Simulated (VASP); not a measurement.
# Rh (P6_3/mmc) in VASP: notebook

The runs below take Rh through single point, with PBEsol.

Everything below comes from runs of VASP 6.6.1. Logs are shortened: lines on timing, memory, paths and dates and some standing lists are left out, and cuts for length are marked.

## (1) The cell of the first run

It takes space group P6_3/mmc (No. 194, hexagonal). Conventional cell: a = 2.622 Å, b = 2.622 Å, c = 8.960 Å, α = 90.00°, β = 90.00°, γ = 120.00°. Within 3.5 Å of Rh (site symmetry -3m) lie 12 Rh at 2.62 to 2.70 Å. Rh (site symmetry -6m2) has 12 Rh at 2.62 to 2.70 Å within 3.5 Å.

This isn't the form of Rh at room conditions, which is fcc.

## (2) Single point, PBEsol

File INCAR:

```
SYSTEM = Rh
ALGO = Fast
EDIFF = 1E-6
ENCUT = 520
GGA = PS
ISIF = 2
ISMEAR = 0
LASPH = .True.
LCHARG = .True.
LELF = .True.
LREAL = .False.
LVHAR = .True.
LWAVE = .False.
NBANDS = 38
NELM = 100
PREC = Accurate
SIGMA = 0.15
```

File KPOINTS:

```
k-points
0
Gamma
  18 18 6
  0 0 0
```

File POSCAR:

```
Rh
1.0
    2.6221000000      0.0000000000      0.0000000000
   -1.3110500000      2.2708052113      0.0000000000
    0.0000000000      0.0000000000      8.9602000000
Rh
4
Direct
    0.0000000000      0.0000000000      0.0000000000
    0.3333333333      0.6666666667      0.2500000000
    0.0000000000      0.0000000000      0.5000000000
    0.6666666667      0.3333333333      0.7500000000
```

Potentials or basis: VASP PAW PBE potentials, release 64 (Rh_pv).

Launch:

```bash
cat potpaw_PBE.64/Rh_pv/POTCAR > POTCAR
mpirun -np 1 vasp_std > vasp.out
```

OUTCAR:

```text
SYSTEM = Rh
   EDIFF = 1E-6
   ENCUT = 520
   GGA = PS
   ISIF = 2
   ISMEAR = 0
   LASPH = .True.
   LREAL = .False.
   NELM = 100
   PREC = Accurate

 ion  position               nearest neighbor table
   1  0.000  0.000  0.000-   2 2.70   4 2.70   4 2.70   2 2.70   4 2.70   2 2.70
   2  0.333  0.667  0.250-   1 2.70   3 2.70   1 2.70   3 2.70   1 2.70   3 2.70
   3  0.000  0.000  0.500-   2 2.70   4 2.70   4 2.70   2 2.70   4 2.70   2 2.70
   4  0.667  0.333  0.750-   1 2.70   3 2.70   1 2.70   3 2.70   1 2.70   3 2.70

  LATTYP: Found a hexagonal cell.
 ALAT       =     2.6221000000
 C/A-ratio  =     3.4171846993

  Lattice vectors:

 A1 = (   2.6221000000,   0.0000000000,   0.0000000000)
 A2 = (  -1.3110500000,   2.2708052113,   0.0000000000)
 A3 = (   0.0000000000,   0.0000000000,   8.9602000000)

Analysis of symmetry for initial positions (statically):
=====================================================================
 Subroutine PRICEL returns:
 Original cell was already a primitive cell.

 Routine SETGRP: Setting up the symmetry group for a
 hexagonal supercell.

 Subroutine GETGRP returns: Found 24 space group operations
 (whereof 12 operations were pure point group operations)
 out of a pool of 24 trial point group operations.

The static configuration has the point symmetry D_3d.
 The point group associated with its full space group is D_6h.

Analysis of symmetry for dynamics (positions and initial velocities):
=====================================================================
 Subroutine PRICEL returns:
 Original cell was already a primitive cell.

 Routine SETGRP: Setting up the symmetry group for a
 hexagonal supercell.

 Subroutine GETGRP returns: Found 24 space group operations
 (whereof 12 operations were pure point group operations)
 out of a pool of 24 trial point group operations.

The dynamic configuration has the point symmetry D_3d.
 The point group associated with its full space group is D_6h.

 Subroutine INISYM returns: Found 24 space group operations
 (whereof 12 operations are pure point group operations),
 and found     1 'primitive' translations

----------------------------------------------------------------------------------------

                                     Primitive cell

  volume of cell :      53.3515

  direct lattice vectors                    reciprocal lattice vectors
     2.622100000  0.000000000  0.000000000     0.381373708  0.220186213  0.000000000
    -1.311050000  2.270805211  0.000000000     0.000000000  0.440372426  0.000000000
     0.000000000  0.000000000  8.960200000     0.000000000  0.000000000  0.111604652

  length of vectors
     2.622100000  2.622100000  8.960200000     0.440372426  0.440372426  0.111604652

  position of ions in fractional coordinates (direct lattice)
     0.000000000  0.000000000  0.000000000
     0.333333333  0.666666667  0.250000000
     0.000000000  0.000000000  0.500000000
     0.666666667  0.333333333  0.750000000

  ion indices of the primitive-cell ions
   primitive index   ion index
                 1           1
                 2           2
                 3           3
                 4           4

----------------------------------------------------------------------------------------

 KPOINTS: k-points

Automatic generation of k-mesh.
 Grid dimensions read from file:
 generate k-points for:   18   18    6

 Generating k-lattice:

  Cartesian coordinates                     Fractional coordinates (reciprocal lattice)
     0.021187428  0.012232567  0.000000000     0.055555556  0.000000000  0.000000000
     0.000000000  0.024465135  0.000000000     0.000000000  0.055555556  0.000000000
     0.000000000  0.000000000  0.018600775     0.000000000  0.000000000  0.166666667

  Length of vectors
     0.024465135  0.024465135  0.018600775

  Shift w.r.t. Gamma in fractional coordinates (k-lattice)
     0.000000000  0.000000000  0.000000000

 Subroutine IBZKPT returns following result:
 ===========================================

 Found    148 irreducible k-points:

 Following reciprocal coordinates:
            Coordinates               Weight
  0.000000  0.000000  0.000000      1.000000
  0.055556  0.000000  0.000000      6.000000
  0.111111  0.000000  0.000000      6.000000
  0.166667  0.000000  0.000000      6.000000
  0.222222  0.000000  0.000000      6.000000
  0.277778 -0.000000  0.000000      6.000000
[... 16 lines left out ...]
  0.333333  0.111111  0.000000     12.000000
  0.388889  0.111111  0.000000     12.000000
 [... further k-points ...]
   k-points           NKPTS =    148   k-points in BZ     NKDIM =    148   number of bands    NBANDS=     38
   number of dos      NEDOS =    301   number of ions     NIONS =      4
   total plane-waves  NPLWV =  28000
   dimension x,y,z NGX =    20 NGY =   20 NGZ =   70
   dimension x,y,z NGXF=    40 NGYF=   40 NGZF=  140
   ions per type =               4
   NGX,Y,Z   is equivalent  to a cutoff of  12.68, 12.68, 12.99 a.u.
   NGXF,Y,Z  is equivalent  to a cutoff of  25.36, 25.36, 25.98 a.u.
 SYSTEM =  Rh
   PREC   = accura    normal or accurate (medium, high low for compatibility)
   ISTART =      0    job   : 0-new  1-cont  2-samecut
   ICHARG =      2    charge: 1-file 2-atom 10-const
   ISPIN  =      1    spin polarized calculation?
   LNONCOLLINEAR =      F non collinear calculations
   LSORBIT =      F    spin-orbit coupling
   LASPH  =      T    aspherical Exc in radial PAW
   ENCUT  =  520.0 eV  38.22 Ry    6.18 a.u.   4.88  4.88 16.66*2*pi/ulx,y,z
   NELM   =    100;   NELMIN=  2; NELMDL= -5     # of ELM steps
   EDIFF  = 0.1E-05   stopping-criterion for ELM
   LREAL  =      F    real-space projection
[... 7 lines left out ...]
   TEBEG  =    0.0;   TEEND  =   0.0 temperature during run
   PSTRESS=    0.0 pullay stress
   NELECT =      60.0000    total number of electrons
   NUPDOWN=      -1.0000    fix difference up-down
   EMIN   =  10.00;   EMAX   =-10.00  energy-range for DOS
   EFERMI =   0.00;   METHOD = LEGACY
   ISMEAR =     0;   SIGMA  =   0.15  broadening in eV -4-tet -1-fermi 0-gaus
   EFERMI_NEDOS =   21; number of points for ismear=-14 and -15
   IALGO  =     68    algorithm
   IMIX   =      4    mixing-type and parameters
     AMIX     =   0.40;   BMIX     =  1.00
     AMIX_MAG =   1.60;   BMIX_MAG =  1.00
  volume/ion in A,a.u.               =      13.34        90.01
  Fermi-wavevector in a.u.,A,eV,Ry     =   1.702458  3.217178 39.434607  2.898362
  Thomas-Fermi vector in A             =   2.782224
   LORBIT       =      0    0 simple, 1 ext, 2 COOP (PROOUT), +10 PAW based schemes
   GGA     = PS    functional components
   LHFCALC =     F    Hartree Fock is set to
   AEXX    =    0.0000 exact exchange contribution
   IVDW    =     0    specifies the selected vdW correction
   LEPSILON=     F    determine dielectric tensor
   LRPA    =     F    only Hartree local field effects (RPA)
 non-spin polarized calculation
 RMM-DIIS sequential band-by-band and
 Gauss-broadening in eV      SIGMA  =   0.15
  energy-cutoff  :      520.00
  volume of cell :       53.35
 maximum number of plane-waves:      1467
 NGX is ok and might be reduce to    20

 number of electron      60.0000012 magnetization

 Free energy of the ion-electron system (eV)
  ---------------------------------------------------
  ext. energy  EPLUGINS =         0.00000000
  ---------------------------------------------------
  free energy    TOTEN  =       -32.39711510 eV

  energy without entropy =      -32.33751530  energy(sigma->0) =      -32.36731520

 E-fermi :  12.3387     XC(G=0): -14.4115

 val. band max:       12.3329709586   @ k =   0.2222   0.0556   0.3333
 cond. band min:      12.3446331717   @ k =   0.2778   0.1111   0.0000
 fundamental gap:      0.0116622131
 Fermi energy:        12.3386710595

 k-point     1 :       0.0000    0.0000    0.0000
  band No.  band energies     occupation
      1     -34.7922      2.00000
      2     -34.4405      2.00000
      3     -34.4298      2.00000
      4     -34.1343      2.00000
      5     -34.1343      2.00000
      6     -34.0978      2.00000
[... 30 lines left out ...]
     37      20.5128      0.00000
     38      26.4742      0.00000

 k-point     2 :       0.0556    0.0000    0.0000
  band No.  band energies     occupation
      1     -34.7843      2.00000
      2     -34.4408      2.00000
      3     -34.4304      2.00000
      4     -34.1565      2.00000
      5     -34.1409      2.00000
      6     -34.1165      2.00000
[... 30 lines left out ...]
     37      20.4949      0.00000
     38      26.5849      0.00000

 k-point     3 :       0.1111    0.0000    0.0000
  band No.  band energies     occupation
      1     -34.7611      2.00000
      2     -34.4444      2.00000
      3     -34.4355      2.00000
      4     -34.2193      2.00000
      5     -34.1690      2.00000
      6     -34.1594      2.00000
[... 30 lines left out ...]
     37      20.4468      0.00000
     38      26.9061      0.00000

 k-point     4 :       0.1667    0.0000    0.0000
  band No.  band energies     occupation
      1     -34.7245      2.00000
      2     -34.4616      2.00000
      3     -34.4583      2.00000
      4     -34.3126      2.00000
      5     -34.2507      2.00000
      6     -34.2208      2.00000
[... 30 lines left out ...]
     37      20.3865      0.00000
     38      27.3443      0.00000
[... 703 lines left out ...]
      4     -34.6165      2.00000
      5     -34.5401      2.00000
      6     -34.3360      2.00000
[... 30 lines left out ...]
     37      20.7387      0.00000
     38      23.7511      0.00000

 k-point    23 :       0.3333    0.1111    0.0000
  band No.  band energies     occupation
      1     -34.8039      2.00000
      2     -34.7768      2.00000
      3     -34.7221      2.00000
      4     -34.6914      2.00000
      5     -34.4828      2.00000
      6     -34.3620      2.00000
[... 30 lines left out ...]
     37      21.7557      0.00000
     38      22.4140      0.00000

 k-point    24 :       0.3889    0.1111    0.0000
  band No.  band energies     occupation
      1     -34.8570      2.00000
      2     -34.8252      2.00000
      3     -34.7744      2.00000
      4     -34.7390      2.00000
      5     -34.4299      2.00000
      6     -34.3815      2.00000
[... 30 lines left out ...]
     37      22.0795      0.00000
     38      22.1890      0.00000

 [... further k-points ...]

------------------------ aborting loop because EDIFF is reached ----------------------------------------

  FORCE on cell =-STRESS in cart. coord.  units (eV):
  Direction    XX          YY          ZZ          XY          YZ          ZX
  --------------------------------------------------------------------------------------
  -------------------------------------------------------------------------------------
  Total        3.7313112      3.7313112     -2.4217906     -0.0000000      0.0000000      0.0000000
  in kB      112.0534470    112.0534470    -72.7277793     -0.0000000      0.0000000      0.0000000
  external PRESSURE =      50.4597049 kB  Pullay stress =       0.0000000 kB

 VOLUME and BASIS-vectors are now :
 -----------------------------------------------------------------------------
  energy-cutoff  :      520.00
  volume of cell :       53.35
      direct lattice vectors                 reciprocal lattice vectors
     2.622100000  0.000000000  0.000000000     0.381373708  0.220186213  0.000000000
    -1.311050000  2.270805211  0.000000000     0.000000000  0.440372426  0.000000000
     0.000000000  0.000000000  8.960200000     0.000000000  0.000000000  0.111604652

 POSITION                                       TOTAL-FORCE (eV/Angst)
 -----------------------------------------------------------------------------------
      0.00000      0.00000      0.00000        -0.000000      0.000000      0.000000
     -0.00000      1.51387      2.24005        -0.000000     -0.000000     -0.000000
      0.00000      0.00000      4.48010        -0.000000      0.000000      0.000000
      1.31105      0.75694      6.72015         0.000000      0.000000      0.000000
 -----------------------------------------------------------------------------------
    total drift:                                0.000000     -0.000000      0.000000

  FREE ENERGIE OF THE ION-ELECTRON SYSTEM (eV)
  ---------------------------------------------------
  free  energy   TOTEN  =       -32.3971151046 eV

  energy  without entropy=      -32.3375153036  energy(sigma->0) =      -32.36731520
```

It took 4.6 min on 1 thread of Intel Xeon Platinum 8259CL at 2.50GHz (Skylake/Cascade Lake), shared host; peak memory 0.32 GiB.

What came out:

| Item | Value |
| --- | --- |
| Free energy | -32.3971 eV |
| Pressure | 5.0 GPa |
| Band gap on the k mesh | zero (bands 30 and 31 overlap by 2.15 eV) |

Caveat: the stress differs along the axes, from -7 to 11 GPa; the PAW data sets were made with another functional, which shifts forces and pressure a little.

## (3) Single point, PBEsol

File INCAR:

```
PREC = Accurate
ENCUT = 520
EDIFF = 1E-6
ISMEAR = 0
SIGMA = 0.15
LREAL = False
LASPH = True
NELM = 100
ALGO = Fast
ISIF = 2
LWAVE = False
LCHARG = False
GGA = PS
NBANDS = 38
```

File KPOINTS:

```
regular mesh
0
Gamma
  18 18 6
```

File POSCAR:

```
Rh
1.0
    2.7291000000      0.0000000000      0.0000000000
   -1.3645500000      2.3634699295      0.0000000000
    0.0000000000      0.0000000000      8.2620000000
Rh
4
Direct
    0.0000000000      0.0000000000      0.0000000000
    0.3333333333      0.6666666667      0.2500000000
    0.0000000000      0.0000000000      0.5000000000
    0.6666666667      0.3333333333      0.7500000000
```

Potentials or basis: VASP PAW PBE potentials, release 64 (Rh_pv).

Launch:

```bash
cat potpaw_PBE.64/Rh_pv/POTCAR > POTCAR
mpirun -np 1 vasp_std > vasp.out
```

It took 4.1 min on 1 thread of Intel Xeon Platinum 8259CL at 2.50GHz (Skylake/Cascade Lake), shared host; peak memory 0.31 GiB.

It converged, with:

| Item | Value |
| --- | --- |
| Free energy | -32.2567 eV |
| Pressure | 6.8 GPa |
| Band gap on the k mesh | zero (bands 30 and 31 overlap by 1.93 eV) |

Stress tensor (GPa, compression positive):
```
-2.39  0.00  0.00
 0.00 -2.39  0.00
 0.00  0.00 25.31
```

Levels at points of the mesh, in eV from the Fermi level:
```tsv
k point	band 26	band 27	band 28	band 29	band 30	band 31	band 32	band 33	band 34	band 35
(0.00, 0.00, 0.00)	-2.78	-2.65	-1.79	-1.79	-1.23	-1.23	-0.31	-0.31	0.60	0.60
(0.50, 0.00, 0.00)	0.22	0.35	0.37	0.65	0.70	0.88	0.96	1.07	2.17	4.21
(0.00, 0.00, 0.50)	-3.01	-1.31	-1.31	-1.31	-1.31	-0.68	-0.68	0.10	0.10	0.10
(0.50, 0.00, 0.50)	-1.06	-0.13	-0.13	0.26	0.26	0.65	0.65	2.77	2.77	4.20
```

Caveat: the stress differs along the axes, from -2 to 25 GPa; the PAW data sets were made with another functional, which shifts forces and pressure a little.
